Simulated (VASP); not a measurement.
Input of a VASP 6.6.1 run:

POSCAR

```
Ni
1.0
    0.0000000000      1.7793500000      1.7793500000
    1.7793500000      0.0000000000      1.7793500000
    1.7793500000      1.7793500000      0.0000000000
Ni
1
Direct
    0.0000000000      0.0000000000      0.0000000000
```

File INCAR.step1:

```
SYSTEM = Ni
ALGO = Normal
EDIFF = 1E-5
ENCUT = 660
GGA = PE
GGA_COMPAT = .FALSE.
ISMEAR = 0
LASPH = .TRUE.
LCHARG = .FALSE.
LREAL = .FALSE.
LWAVE = .TRUE.
NBANDS = 11
NELM = 120
PREC = Accurate
SIGMA = 0.1
```

Contents of INCAR.step2:

```
SYSTEM = Ni
ALGO = Normal
EDIFF = 1E-6
ENCUT = 660
GGA_COMPAT = .FALSE.
ISIF = 2
ISMEAR = 0
ISTART = 1
LASPH = .TRUE.
LCHARG = .FALSE.
LMIXTAU = .TRUE.
LREAL = .FALSE.
LWAVE = .FALSE.
METAGGA = R2SCAN
NBANDS = 11
NELM = 120
PREC = Accurate
SIGMA = 0.1
```

The input KPOINTS:

```
k-points
0
G
  7 7 7
  0 0 0
```

Potentials or basis: VASP PAW PBE potentials, release 64 (Ni).

Launch:

```console
$ cat potpaw_PBE.64/Ni/POTCAR > POTCAR
$ cp INCAR.step1 INCAR
$ mpirun -np 1 vasp_std > vasp.out
$ cp INCAR.step2 INCAR
$ mpirun -np 1 vasp_std > vasp.out
```

**Question.** Predict the band gap on the k mesh.

**Answer.** Zero (bands 5 and 6 overlap by 0.94 eV).

**Question.** Estimate the pressure.

**Answer.** -15.1 GPa.

Caveat: the k points lie up to 0.44 Å⁻¹ apart, too coarse for converged energies and pressures of a metal; the PAW data sets were made with another functional, which shifts forces and pressure a little; the run has no spin polarisation. Spin polarisation is off, so any magnetic state and its effect on volume and gap are missing.

Time and hardware: the r2SCAN single point behind this took 31 s of wall time on one MPI rank of AMD EPYC 7R13. The host was shared with other jobs, which can slow a run.
